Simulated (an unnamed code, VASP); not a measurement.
## Two plane-wave programs on SiGe3

```
Si Ge
1.0
     4.08865    0.00657    0.00410
     0.00657    3.99170   -0.06087
     0.01160   -0.17232   11.33229
Si Ge
2 6
Cartesian
  2.0237 1.8847 2.7582
  2.0882 1.6093 8.4958
  0.1472 0.1332 5.6375
  -0.3231 -0.0013 0.0893
  1.9456 -0.2117 4.2919
  2.2144 -0.2865 9.9332
  -0.0558 2.0791 1.3382
  0.1909 2.1866 7.0054
```

Change from the starting cell: cell x2, atoms moved at random (sigma 0.15 Å) and cell strained at random (1.5 %), then relaxed without symmetry.

Alike in both runs: task relaxation of cell and atoms; functional PBE; k mesh 6 × 6 × 2; occupations gaussian, width 0.2 eV; no spin polarisation.

|  | VASP | unnamed code |
| --- | --- | --- |
| version | VASP 6.6.1 | unnamed code |
| potentials or method | VASP PAW PBE potentials, release 64 (Si, Ge_d) | scalar-relativistic, plane waves, PAW |
| plane-wave cutoff (eV) | 600 | 420 |
| valence electrons in the cell | 92 | 92 |

```tsv
	VASP	unnamed code	unnamed code less VASP
gap on the k mesh at the Fermi level, each at its own relaxed structure (eV)	0.17	0.17	0.000
relaxed volume (Å³/atom)	22.84	22.87	+0.031
relaxed length of the cell vector where the two differ most in proportion (Å)	4.017	4.020	+0.0037
```

Cost of the runs:

- unnamed code: 6.1 min of wall time on 1 thread of an Intel Xeon at 2.5 GHz (Skylake/Cascade Lake), started by `dft run input.yaml --threads 1 --pin off --max-ram 2560MiB --backend cpu --events-out ev --progress --plain --runs-dir out`.

Each time is that of a single run on a shared host, so it is rough. The unnamed code's time covers its whole relaxation, of 6 steps. The unnamed code was a development build. These times show the scale of the cost.
